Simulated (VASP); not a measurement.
Here is a VASP 6.6.1 calculation.

Contents of INCAR:

```
SYSTEM = Zr3PdSe4
PREC = Accurate ; ENCUT = 500
EDIFF = 1E-6 ; ISMEAR = 0
SIGMA = 0.1 ; LREAL = .FALSE.
LASPH = .TRUE. ; NELM = 120
ALGO = Normal ; ISIF = 2
LWAVE = .FALSE. ; LCHARG = .FALSE.
GGA = PE ; NBANDS = 45
GGA_COMPAT = .FALSE.
```

Contents of KPOINTS:

```
Automatic mesh
0
G
  4 4 4
  0 0 0
```

Contents of POSCAR:

```
Zr3PdSe4
1.0
   -3.3603466585      3.3603466585      3.3603466585
    3.3603466585     -3.3603466585      3.3603466585
    3.3603466585      3.3603466585     -3.3603466585
Zr Pd Se
3 1 4
Direct
    0.0000000000      0.5000000000      0.5000000000
    0.5000000000      0.0000000000      0.5000000000
    0.5000000000      0.5000000000      0.0000000000
    0.0000000000      0.0000000000      0.0000000000
    0.4438179467      0.0000000000      0.0000000000
    0.0000000000      0.4438179467      0.0000000000
    0.0000000000      0.0000000000      0.4438179467
    0.5561820533      0.5561820533      0.5561820533
```

Potentials or basis: VASP PAW PBE potentials, release 64 (Zr_sv, Pd, Se).

Run with:

```bash
$ cat potpaw_PBE.64/Zr_sv/POTCAR potpaw_PBE.64/Pd/POTCAR potpaw_PBE.64/Se/POTCAR > POTCAR
$ mpirun -np 1 vasp_std > vasp.out
```

**Question.** Estimate the pressure.

**Answer.** -0.5 GPa.

**Question.** Estimate the band gap on the k mesh.

**Answer.** Zero (bands 35 and 36 overlap by 0.61 eV).

**Question.** Predict the largest force.

**Answer.** 0.075 eV/Å.

Forces in eV/Å, atoms in the order of the input:
```
Zr   0.000  0.000  0.000
Zr   0.000  0.000  0.000
Zr   0.000  0.000  0.000
Pd   0.000  0.000  0.000
Se   0.043 -0.043 -0.043
Se  -0.043  0.043 -0.043
Se  -0.043 -0.043  0.043
Se   0.043  0.043  0.043
```

Cost: the PBE single point behind this (8 atoms in its input) took 86 s of wall time on one MPI rank of Intel Xeon (Emerald Rapids). The host was shared with other jobs, which can slow a run.
